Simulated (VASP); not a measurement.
# CdS (F-43m) in VASP: further runs, part 2 of 2

VASP 6.6.1. Earlier steps stand in the parts before.

**3. Single point, r2SCAN**

POSCAR reads:

```
CdS
1.0
    0.0000000000      2.9392148430      2.9392148430
    2.9392148430      0.0000000000      2.9392148430
    2.9392148430      2.9392148430      0.0000000000
Cd S
1 1
Direct
    0.0000000000      0.0000000000      0.0000000000
    0.2500000000      0.2500000000      0.2500000000
```

INCAR.step1 reads:

```
PREC     = Accurate       # precision mode
ENCUT    = 550            # plane-wave cutoff, eV
ISMEAR   = 0              # smearing method
SIGMA    = 0.01           # smearing width, eV
LREAL    = False          # projectors in reciprocal space
LASPH    = True           # aspherical terms in the spheres
NELM     = 120            # most SCF steps
NBANDS   = 16             # bands
GGA      = PE             # functional
ALGO     = Normal         # electronic algorithm
EDIFF    = 1E-5           # SCF threshold, eV
LWAVE    = True           # write WAVECAR
LCHARG   = False          # write CHGCAR
GGA_COMPAT= False
```

INCAR.step2 reads:

```
PREC     = Accurate       # precision mode
ENCUT    = 550            # plane-wave cutoff, eV
EDIFF    = 1E-6           # SCF threshold, eV
ISMEAR   = 0              # smearing method
SIGMA    = 0.01           # smearing width, eV
LREAL    = False          # projectors in reciprocal space
LASPH    = True           # aspherical terms in the spheres
NELM     = 120            # most SCF steps
ALGO     = Normal         # electronic algorithm
ISIF     = 2              # what is computed and relaxed
LWAVE    = False          # write WAVECAR
LCHARG   = False          # write CHGCAR
METAGGA  = R2SCAN         # meta-GGA
LMIXTAU  = True         
NBANDS   = 16             # bands
ISTART   = 1            
GGA_COMPAT= False
```

KPOINTS reads:

```
Automatic mesh
0
Gamma
  4 4 4
```

Potentials or basis: VASP PAW PBE potentials, release 64 (Cd, S).

Started as:

```bash
cat potpaw_PBE.64/Cd/POTCAR potpaw_PBE.64/S/POTCAR > POTCAR
cp INCAR.step1 INCAR
mpirun -np 1 vasp_std > vasp.out
cp INCAR.step2 INCAR
mpirun -np 1 vasp_std > vasp.out
```

OUTCAR:

```text
PREC = Accurate
   ENCUT = 550
   EDIFF = 1E-6
   ISMEAR = 0
   LREAL = False
   LASPH = True
   NELM = 120
   ISIF = 2
   METAGGA = R2SCAN
   ISTART = 1

 ion  position               nearest neighbor table
   1  0.000  0.000  0.000-   2 2.55   2 2.55   2 2.55   2 2.55
   2  0.250  0.250  0.250-   1 2.55   1 2.55   1 2.55   1 2.55

  LATTYP: Found a face centered cubic cell.
 ALAT       =     5.8784296860

  Lattice vectors:

 A1 = (   0.0000000000,   2.9392148430,   2.9392148430)
 A2 = (   2.9392148430,   0.0000000000,   2.9392148430)
 A3 = (   2.9392148430,   2.9392148430,   0.0000000000)

Analysis of symmetry for initial positions (statically):
=====================================================================
 Subroutine PRICEL returns:
 Original cell was already a primitive cell.

 Routine SETGRP: Setting up the symmetry group for a
 face centered cubic supercell.

 Subroutine GETGRP returns: Found 24 space group operations
 (whereof 24 operations were pure point group operations)
 out of a pool of 48 trial point group operations.

The static configuration has the point symmetry T_d .

Analysis of symmetry for dynamics (positions and initial velocities):
=====================================================================
 Subroutine PRICEL returns:
 Original cell was already a primitive cell.

 Routine SETGRP: Setting up the symmetry group for a
 face centered cubic supercell.

 Subroutine GETGRP returns: Found 24 space group operations
 (whereof 24 operations were pure point group operations)
 out of a pool of 48 trial point group operations.

The dynamic configuration has the point symmetry T_d .

 Subroutine INISYM returns: Found 24 space group operations
 (whereof 24 operations are pure point group operations),
 and found     1 'primitive' translations

----------------------------------------------------------------------------------------

                                     Primitive cell

  volume of cell :      50.7837

  direct lattice vectors                    reciprocal lattice vectors
     0.000000000  2.939214843  2.939214843    -0.170113458  0.170113458  0.170113458
     2.939214843  0.000000000  2.939214843     0.170113458 -0.170113458  0.170113458
     2.939214843  2.939214843  0.000000000     0.170113458  0.170113458 -0.170113458

  length of vectors
     4.156677494  4.156677494  4.156677494     0.294645152  0.294645152  0.294645152

  position of ions in fractional coordinates (direct lattice)
     0.000000000  0.000000000  0.000000000
     0.250000000  0.250000000  0.250000000

  ion indices of the primitive-cell ions
   primitive index   ion index
                 1           1
                 2           2

----------------------------------------------------------------------------------------

 KPOINTS: Automatic mesh

Automatic generation of k-mesh.
 Grid dimensions read from file:
 generate k-points for:    4    4    4

 Generating k-lattice:

  Cartesian coordinates                     Fractional coordinates (reciprocal lattice)
    -0.042528364  0.042528364  0.042528364     0.250000000  0.000000000  0.000000000
     0.042528364 -0.042528364  0.042528364     0.000000000  0.250000000  0.000000000
     0.042528364  0.042528364 -0.042528364     0.000000000  0.000000000  0.250000000

  Length of vectors
     0.073661288  0.073661288  0.073661288

  Shift w.r.t. Gamma in fractional coordinates (k-lattice)
     0.000000000  0.000000000  0.000000000

 Subroutine IBZKPT returns following result:
 ===========================================

 Found      8 irreducible k-points:

 Following reciprocal coordinates:
            Coordinates               Weight
  0.000000  0.000000  0.000000      1.000000
  0.250000  0.000000  0.000000      8.000000
  0.500000  0.000000  0.000000      4.000000
  0.250000  0.250000  0.000000      6.000000
  0.500000  0.250000  0.000000     24.000000
 -0.250000  0.250000  0.000000     12.000000
  0.500000  0.500000  0.000000      3.000000
 -0.250000  0.500000  0.250000      6.000000
   k-points           NKPTS =      8   k-points in BZ     NKDIM =      8   number of bands    NBANDS=     16
   number of dos      NEDOS =    301   number of ions     NIONS =      2
   total plane-waves  NPLWV =  32768
   dimension x,y,z NGX =    32 NGY =   32 NGZ =   32
   dimension x,y,z NGXF=    64 NGYF=   64 NGZF=   64
   ions per type =               1   1
   NGX,Y,Z   is equivalent  to a cutoff of  12.80, 12.80, 12.80 a.u.
   NGXF,Y,Z  is equivalent  to a cutoff of  25.60, 25.60, 25.60 a.u.
 SYSTEM =  unknown system
   PREC   = accura    normal or accurate (medium, high low for compatibility)
   ISTART =      1    job   : 0-new  1-cont  2-samecut
   ICHARG =      0    charge: 1-file 2-atom 10-const
   ISPIN  =      1    spin polarized calculation?
   LNONCOLLINEAR =      F non collinear calculations
   LSORBIT =      F    spin-orbit coupling
   LASPH  =      T    aspherical Exc in radial PAW
   ENCUT  =  550.0 eV  40.42 Ry    6.36 a.u.   7.95  7.95  7.95*2*pi/ulx,y,z
   NELM   =    120;   NELMIN=  2; NELMDL=  0     # of ELM steps
   EDIFF  = 0.1E-05   stopping-criterion for ELM
   LREAL  =      F    real-space projection
   EDIFFG = 0.1E-04   stopping-criterion for IOM
   NSW    =      0    number of steps for IOM
   IBRION =     -1    ionic relax: 0-MD 1-quasi-New 2-CG
   NFREE  =      0    steps in history (QN), initial steepest desc. (CG)
   ISIF   =      2    stress and relaxation
   ISYM   =      2    0-nonsym 1-usesym 2-fastsym
   POTIM  = 0.5000    time-step for ionic-motion
   TEBEG  =    0.0;   TEEND  =   0.0 temperature during run
   PSTRESS=    0.0 pullay stress
   NELECT =      18.0000    total number of electrons
   NUPDOWN=      -1.0000    fix difference up-down
   EMIN   =  10.00;   EMAX   =-10.00  energy-range for DOS
   EFERMI =   0.00;   METHOD = LEGACY
   ISMEAR =     0;   SIGMA  =   0.01  broadening in eV -4-tet -1-fermi 0-gaus
   EFERMI_NEDOS =   21; number of points for ismear=-14 and -15
   IALGO  =     38    algorithm
   IMIX   =      4    mixing-type and parameters
     AMIX     =   0.40;   BMIX     =  1.00
     AMIX_MAG =   1.60;   BMIX_MAG =  1.00
  volume/ion in A,a.u.               =      25.39       171.35
  Fermi-wavevector in a.u.,A,eV,Ry     =   1.158575  2.189390 18.263062  1.342297
  Thomas-Fermi vector in A             =   2.295176
   LORBIT       =      0    0 simple, 1 ext, 2 COOP (PROOUT), +10 PAW based schemes
   METAGGA = R2SCAN    functional components
   LHFCALC =     F    Hartree Fock is set to
   AEXX    =    0.0000 exact exchange contribution
   IVDW    =     0    specifies the selected vdW correction
   LEPSILON=     F    determine dielectric tensor
   LRPA    =     F    only Hartree local field effects (RPA)
 non-spin polarized calculation
 Gauss-broadening in eV      SIGMA  =   0.01
  energy-cutoff  :      550.00
  volume of cell :       50.78
 maximum number of plane-waves:      1524
   NGX = 15   NGY = 15   NGZ = 15

 number of electron      18.0000005 magnetization

 Free energy of the ion-electron system (eV)
  ---------------------------------------------------
  ext. energy  EPLUGINS =         0.00000000
  ---------------------------------------------------
  free energy    TOTEN  =       -29.65811574 eV

  energy without entropy =      -29.65811574  energy(sigma->0) =      -29.65811574

 E-fermi :   0.9437     XC(G=0):  -9.6133

 val. band max:        0.8712092365   @ k =   0.0000   0.0000   0.0000
 cond. band min:       2.3991586233   @ k =   0.0000   0.0000   0.0000
 fundamental gap:      1.5279493868
 Fermi energy:         0.9436961364

 k-point     1 :       0.0000    0.0000    0.0000
  band No.  band energies     occupation
      1     -11.8571      2.00000
      2      -7.0326      2.00000
      3      -7.0326      2.00000
      4      -7.0326      2.00000
      5      -6.5541      2.00000
      6      -6.5541      2.00000
[... 8 lines left out ...]
     15      12.8366      0.00000
     16      12.8366      0.00000
[... 115 lines left out ...]
 k-point     8 :      -0.2500    0.5000    0.2500
  band No.  band energies     occupation
      1     -11.3247      2.00000
      2      -6.7959      2.00000
      3      -6.7813      2.00000
      4      -6.5939      2.00000
      5      -6.5453      2.00000
      6      -5.9491      2.00000
[... 8 lines left out ...]
     15      14.6219      0.00000
     16      14.7766      0.00000

------------------------ aborting loop because EDIFF is reached ----------------------------------------

  FORCE on cell =-STRESS in cart. coord.  units (eV):
  Direction    XX          YY          ZZ          XY          YZ          ZX
  --------------------------------------------------------------------------------------
  -------------------------------------------------------------------------------------
  Total        0.1326498      0.1326498      0.1326498      0.0000000      0.0000000      0.0000000
  in kB        4.1849788      4.1849788      4.1849788      0.0000000      0.0000000      0.0000000
  external PRESSURE =       4.1849788 kB  Pullay stress =       0.0000000 kB

 VOLUME and BASIS-vectors are now :
 -----------------------------------------------------------------------------
  energy-cutoff  :      550.00
  volume of cell :       50.78
      direct lattice vectors                 reciprocal lattice vectors
     0.000000000  2.939214843  2.939214843    -0.170113458  0.170113458  0.170113458
     2.939214843  0.000000000  2.939214843     0.170113458 -0.170113458  0.170113458
     2.939214843  2.939214843  0.000000000     0.170113458  0.170113458 -0.170113458

 POSITION                                       TOTAL-FORCE (eV/Angst)
 -----------------------------------------------------------------------------------
      0.00000      0.00000      0.00000        -0.000000      0.000000      0.000000
      1.46961      1.46961      1.46961         0.000000     -0.000000     -0.000000
 -----------------------------------------------------------------------------------
    total drift:                                0.000000      0.000000      0.000000

  FREE ENERGIE OF THE ION-ELECTRON SYSTEM (eV)
  ---------------------------------------------------
  free  energy   TOTEN  =       -29.6581157359 eV

  energy  without entropy=      -29.6581157359  energy(sigma->0) =      -29.65811574
```

Run time: 38 s. Hardware: 1 thread of Intel Xeon 8481C, shared host; peak memory 0.18 GiB.

What came out:

```
Free energy            : -29.6581 eV
Pressure               : 0.4 GPa
Band gap on the k mesh : 1.53 eV
```

Caveat: the k points lie up to 0.46 Å⁻¹ apart; the structure was generated, so it needn't be the stable form of CdS; the PAW data sets were made with another functional, which shifts forces and pressure a little.

**4. Single point, LDA**

INCAR reads:

```
PREC = Accurate ; ENCUT = 500
EDIFF = 1E-6 ; ISMEAR = 0
SIGMA = 0.01 ; LREAL = F
LASPH = T ; NELM = 120
ALGO = Normal ; ISIF = 2
LWAVE = F ; LCHARG = F
GGA = CA ; NBANDS = 16
GGA_COMPAT = F
```

KPOINTS reads:

```
regular mesh
0
Gamma
  6 6 6
```

POSCAR is that of step 3.

Potentials or basis: VASP PAW LDA potentials, release 64 (Cd, S).

Started as:

```bash
cat potpaw_LDA.64/Cd/POTCAR potpaw_LDA.64/S/POTCAR > POTCAR
mpirun -np 1 vasp_std > vasp.out
```

It took 11 s on 1 thread of Intel Xeon 8481C, shared host; peak memory 0.15 GiB.

Results (log left out):

| Property | Result |
| --- | --- |
| Free energy | -7.3758 eV |
| Pressure | -3.3 GPa |
| Band gap on the k mesh | 0.84 eV |

Levels at points of the mesh, in eV from the valence-band top:
| k point | band 5 | band 6 | band 7 | band 8 | band 9 | band 10 | band 11 | band 12 | band 13 | band 14 |
| --- | --- | --- | --- | --- | --- | --- | --- | --- | --- | --- |
| (0.00, 0.00, 0.00) | -7.24 | -7.24 | 0.00 | 0.00 | 0.00 | 0.84 | 6.36 | 6.36 | 6.36 | 10.95 |
| (0.50, 0.00, 0.00) | -7.21 | -6.88 | -4.38 | -0.74 | -0.74 | 2.75 | 6.84 | 6.84 | 7.15 | 10.68 |
| (0.50, 0.50, 0.00) | -7.16 | -6.81 | -3.96 | -1.84 | -1.84 | 3.34 | 4.14 | 8.86 | 10.40 | 10.40 |

Caveat: the cell stands under tension; the structure was generated, so it needn't be the stable form of CdS.

**5. The runs side by side**

| level | potentials or basis | k mesh | cutoff (eV) | gap on the mesh (eV) | pressure (GPa) |
| --- | --- | --- | --- | --- | --- |
| PBE | VASP PAW PBE potentials, release 64 (Cd, S) | 8 × 8 × 8 | 500 | 1.10 | 1.7 |
| r2SCAN | VASP PAW PBE potentials, release 64 (Cd, S) | 4 × 4 × 4 | 550 | 1.53 | 0.4 |
| LDA | VASP PAW LDA potentials, release 64 (Cd, S) | 6 × 6 × 6 | 500 | 0.84 | -3.3 |

Alike in all rows: task single point; no spin polarisation; cell as given; smearing gaussian 0.01 eV.

Caveats: some runs use coarse meshes; the structure was generated, so it needn't be the stable form of CdS; the PAW data sets were made with another functional, which shifts forces and pressure a little (at least some runs); the cell stands under tension (at least some runs).

Total energies depend on the potentials used, so only differences within one code and one set of settings carry meaning.
